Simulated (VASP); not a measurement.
# Ru (Fd-3m) in VASP: further runs, part 2 of 2

VASP 6.6.1. Earlier steps stand in the parts before.

**3. Single point, r2SCAN, collinear spin, ferromagnetic start (18.24 Å³/atom)**

This run uses another cell than the first one, of 18.24 Å³/atom.

POSCAR

```
Ru
1.0
    0.0000000000      2.6323768812      2.6323768812
    2.6323768812      0.0000000000      2.6323768812
    2.6323768812      2.6323768812      0.0000000000
Ru
2
Direct
    0.1250000000      0.1250000000      0.1250000000
    0.8750000000      0.8750000000      0.8750000000
```

INCAR.step1

```
ALGO = Normal ; EDIFF = 1E-4
ENCUT = 520 ; GGA = PE
ISMEAR = -1 ; ISPIN = 2
LASPH = T ; LCHARG = F
LMAXMIX = 4 ; LREAL = F
LWAVE = T ; MAGMOM = 1 1
NBANDS = 25 ; NELM = 150
PREC = Accurate ; SIGMA = 0.05
```

INCAR.step2

```
ALGO = Normal ; EDIFF = 1E-6
ENCUT = 520 ; ISIF = 2
ISMEAR = -1 ; ISPIN = 2
ISTART = 1 ; LASPH = T
LCHARG = F ; LMAXMIX = 4
LMIXTAU = T ; LORBIT = 11
LREAL = F ; LWAVE = F
MAGMOM = 1 1 ; METAGGA = R2SCAN
NBANDS = 25 ; NELM = 150
PREC = Accurate ; SIGMA = 0.05
```

KPOINTS

```
k-points
0
Gamma
  16 16 16
```

Potentials or basis: VASP PAW PBE potentials, release 64 (Ru_pv).

Run with:

```console
$ cat potpaw_PBE.64/Ru_pv/POTCAR > POTCAR
$ cp INCAR.step1 INCAR
$ mpirun -np 1 vasp_std > vasp.out
$ cp INCAR.step2 INCAR
$ mpirun -np 1 vasp_std > vasp.out
```

OUTCAR:

```text
EDIFF = 1E-6
   ENCUT = 520
   ISIF = 2
   ISMEAR = -1
   ISPIN = 2
   ISTART = 1
   LASPH = T
   LORBIT = 11
   LREAL = F
   METAGGA = R2SCAN
   NELM = 150
   PREC = Accurate

 ion  position               nearest neighbor table
   1  0.125  0.125  0.125-   2 2.28   2 2.28   2 2.28   2 2.28
   2  0.875  0.875  0.875-   1 2.28   1 2.28   1 2.28   1 2.28

  LATTYP: Found a face centered cubic cell.
 ALAT       =     5.2647537624

  Lattice vectors:

 A1 = (   0.0000000000,   2.6323768812,   2.6323768812)
 A2 = (   2.6323768812,   0.0000000000,   2.6323768812)
 A3 = (   2.6323768812,   2.6323768812,   0.0000000000)

Analysis of symmetry for initial positions (statically):
=====================================================================
 Subroutine PRICEL returns:
 Original cell was already a primitive cell.

 Routine SETGRP: Setting up the symmetry group for a
 face centered cubic supercell.

 Subroutine GETGRP returns: Found 48 space group operations
 (whereof 12 operations were pure point group operations)
 out of a pool of 48 trial point group operations.

The static configuration has the point symmetry D_3d.
 The point group associated with its full space group is O_h .

Analysis of symmetry for dynamics (positions and initial velocities):
=====================================================================
 Subroutine PRICEL returns:
 Original cell was already a primitive cell.

 Routine SETGRP: Setting up the symmetry group for a
 face centered cubic supercell.

 Subroutine GETGRP returns: Found 48 space group operations
 (whereof 12 operations were pure point group operations)
 out of a pool of 48 trial point group operations.

The dynamic configuration has the point symmetry D_3d.
 The point group associated with its full space group is O_h .

Analysis of structural, dynamic, and magnetic symmetry:
=====================================================================
 Subroutine PRICEL returns:
 Original cell was already a primitive cell.

 Routine SETGRP: Setting up the symmetry group for a
 face centered cubic supercell.

 Subroutine GETGRP returns: Found 48 space group operations
 (whereof 12 operations were pure point group operations)
 out of a pool of 48 trial point group operations.

The overall configuration has the point symmetry D_3d.
 The point group associated with its full space group is O_h .

 Subroutine INISYM returns: Found 48 space group operations
 (whereof 12 operations are pure point group operations),
 and found     1 'primitive' translations

----------------------------------------------------------------------------------------

                                     Primitive cell

  volume of cell :      36.4816

  direct lattice vectors                    reciprocal lattice vectors
     0.000000000  2.632376881  2.632376881    -0.189942407  0.189942407  0.189942407
     2.632376881  0.000000000  2.632376881     0.189942407 -0.189942407  0.189942407
     2.632376881  2.632376881  0.000000000     0.189942407  0.189942407 -0.189942407

  length of vectors
     3.722743087  3.722743087  3.722743087     0.328989899  0.328989899  0.328989899

  position of ions in fractional coordinates (direct lattice)
     0.125000000  0.125000000  0.125000000
     0.875000000  0.875000000  0.875000000

  ion indices of the primitive-cell ions
   primitive index   ion index
                 1           1
[... 68 lines left out ...]
   LNONCOLLINEAR =      F non collinear calculations
   LSORBIT =      F    spin-orbit coupling
   LASPH  =      T    aspherical Exc in radial PAW
   ENCUT  =  520.0 eV  38.22 Ry    6.18 a.u.   6.92  6.92  6.92*2*pi/ulx,y,z
   NELM   =    150;   NELMIN=  2; NELMDL=  0     # of ELM steps
   EDIFF  = 0.1E-05   stopping-criterion for ELM
   LREAL  =      F    real-space projection
   EDIFFG = 0.1E-04   stopping-criterion for IOM
   NSW    =      0    number of steps for IOM
   IBRION =     -1    ionic relax: 0-MD 1-quasi-New 2-CG
   NFREE  =      0    steps in history (QN), initial steepest desc. (CG)
   ISIF   =      2    stress and relaxation
   ISYM   =      2    0-nonsym 1-usesym 2-fastsym
   POTIM  = 0.5000    time-step for ionic-motion
   TEBEG  =    0.0;   TEEND  =   0.0 temperature during run
   PSTRESS=    0.0 pullay stress
   NELECT =      28.0000    total number of electrons
   NUPDOWN=      -1.0000    fix difference up-down
   EMIN   =  10.00;   EMAX   =-10.00  energy-range for DOS
   EFERMI =   0.00;   METHOD = LEGACY
   ISMEAR =    -1;   SIGMA  =   0.05  broadening in eV -4-tet -1-fermi 0-gaus
   EFERMI_NEDOS =   21; number of points for ismear=-14 and -15
   IALGO  =     38    algorithm
   IMIX   =      4    mixing-type and parameters
     AMIX     =   0.40;   BMIX     =  1.00
     AMIX_MAG =   1.60;   BMIX_MAG =  1.00
  volume/ion in A,a.u.               =      18.24       123.10
  Fermi-wavevector in a.u.,A,eV,Ry     =   1.498889  2.832489 30.567773  2.246668
  Thomas-Fermi vector in A             =   2.610590
   LORBIT       =     11    0 simple, 1 ext, 2 COOP (PROOUT), +10 PAW based schemes
   METAGGA = R2SCAN    functional components
   LHFCALC =     F    Hartree Fock is set to
   AEXX    =    0.0000 exact exchange contribution
   IVDW    =     0    specifies the selected vdW correction
   LEPSILON=     F    determine dielectric tensor
   LRPA    =     F    only Hartree local field effects (RPA)
 spin polarized calculation
  energy-cutoff  :      520.00
  volume of cell :       36.48
 maximum number of plane-waves:       995
   NGX = 13   NGY = 13   NGZ = 13

 number of electron      28.0000012 magnetization      -0.0000004

 number of electron      28.0000012 magnetization       0.0000000

 Free energy of the ion-electron system (eV)
  ---------------------------------------------------
  ext. energy  EPLUGINS =         0.00000000
  ---------------------------------------------------
  free energy    TOTEN  =       -48.35832070 eV

  energy without entropy =      -48.34518603  energy(sigma->0) =      -48.35175337

 E-fermi :   8.3756     XC(G=0): -12.7640

 val. band max:        8.3734859829   @ k =   0.2500   0.1875   0.0000
 cond. band min:       8.3860266851   @ k =   0.4375   0.3125   0.1250
 fundamental gap:      0.0125407022
 Fermi energy:         8.3756063045

 spin component 1

 k-point     1 :       0.0000    0.0000    0.0000
  band No.  band energies     occupation
      1     -36.5014      1.00000
      2     -36.5014      1.00000
      3     -36.5014      1.00000
      4     -35.2495      1.00000
      5     -35.2495      1.00000
      6     -35.2495      1.00000
[... 661 lines left out ...]
     24      23.0456      0.00000
     25      24.5072      0.00000

 [... further k-points ...]

 spin component 2

 k-point     1 :       0.0000    0.0000    0.0000
  band No.  band energies     occupation
      1     -36.5014      1.00000
      2     -36.5014      1.00000
      3     -36.5014      1.00000
      4     -35.2495      1.00000
      5     -35.2495      1.00000
      6     -35.2495      1.00000
[... 661 lines left out ...]
     24      23.0456      0.00000
     25      24.5072      0.00000

 [... further k-points ...]

------------------------ aborting loop because EDIFF is reached ----------------------------------------

  FORCE on cell =-STRESS in cart. coord.  units (eV):
  Direction    XX          YY          ZZ          XY          YZ          ZX
  --------------------------------------------------------------------------------------
  -------------------------------------------------------------------------------------
  Total        4.4196658      4.4196658      4.4196658      0.0000000      0.0000000      0.0000000
  in kB      194.1001245    194.1001245    194.1001245      0.0000000      0.0000000      0.0000000
  external PRESSURE =     194.1001245 kB  Pullay stress =       0.0000000 kB

 VOLUME and BASIS-vectors are now :
 -----------------------------------------------------------------------------
  energy-cutoff  :      520.00
  volume of cell :       36.48
      direct lattice vectors                 reciprocal lattice vectors
     0.000000000  2.632376881  2.632376881    -0.189942407  0.189942407  0.189942407
     2.632376881  0.000000000  2.632376881     0.189942407 -0.189942407  0.189942407
     2.632376881  2.632376881  0.000000000     0.189942407  0.189942407 -0.189942407

 POSITION                                       TOTAL-FORCE (eV/Angst)
 -----------------------------------------------------------------------------------
      0.65809      0.65809      0.65809        -0.000000      0.000000     -0.000000
      4.60666      4.60666      4.60666         0.000000     -0.000000      0.000000
 -----------------------------------------------------------------------------------
    total drift:                                0.000000     -0.000000     -0.000000

  FREE ENERGIE OF THE ION-ELECTRON SYSTEM (eV)
  ---------------------------------------------------
  free  energy   TOTEN  =       -48.3583207013 eV

  energy  without entropy=      -48.3451860297  energy(sigma->0) =      -48.35175337

 total charge

# of ion       s       p       d       tot
------------------------------------------
    1        0.488   6.252   6.220  12.960
    2        0.488   6.252   6.220  12.960
--------------------------------------------------
tot          0.977  12.503  12.439  25.919

 magnetization (x)

# of ion       s       p       d       tot
------------------------------------------
    1        0.000   0.000   0.000   0.000
    2        0.000   0.000   0.000   0.000
--------------------------------------------------
tot          0.000   0.000   0.000   0.000
```

It took 16 min on 1 thread of AMD EPYC 7R13, shared host; peak memory 0.32 GiB.

Results:

| Item | Value |
| --- | --- |
| Free energy | -48.3583 eV |
| Pressure | 19.4 GPa |
| Band gap on the k mesh | zero (filled and empty bands overlap) |
| Net moment | 0.00 μB per cell |
| Valence electrons inside the program's atomic spheres | Ru 12.96 |

Levels at points of the mesh, in eV from the Fermi level:
Spin up:
| k point | band 11 | band 12 | band 13 | band 14 | band 15 | band 16 | band 17 | band 18 |
| --- | --- | --- | --- | --- | --- | --- | --- | --- |
| (0.00, 0.00, 0.00) | -3.77 | -3.77 | -0.50 | -0.50 | -0.50 | 2.27 | 2.27 | 9.05 |
| (0.50, 0.00, 0.00) | -4.10 | -3.57 | -0.43 | 0.28 | 0.28 | 1.74 | 1.74 | 3.67 |
| (0.50, 0.50, 0.00) | -1.58 | -1.58 | -1.47 | -1.47 | 2.08 | 2.08 | 3.96 | 3.96 |
Spin down:
```tsv
k point	band 11	band 12	band 13	band 14	band 15	band 16	band 17	band 18
(0.00, 0.00, 0.00)	-3.77	-3.77	-0.50	-0.50	-0.50	2.27	2.27	9.05
(0.50, 0.00, 0.00)	-4.10	-3.57	-0.43	0.28	0.28	1.74	1.74	3.67
(0.50, 0.50, 0.00)	-1.58	-1.58	-1.47	-1.47	2.08	2.08	3.96	3.96
```

Caveat: the cell stands under pressure; an empty level that is flat over the whole mesh can mark a ghost state of the potentials, or a narrow d or f band; the PAW data sets were made with another functional, which shifts forces and pressure a little.

The gap in the log of VASP goes by the Fermi energy; the results here count the filled bands.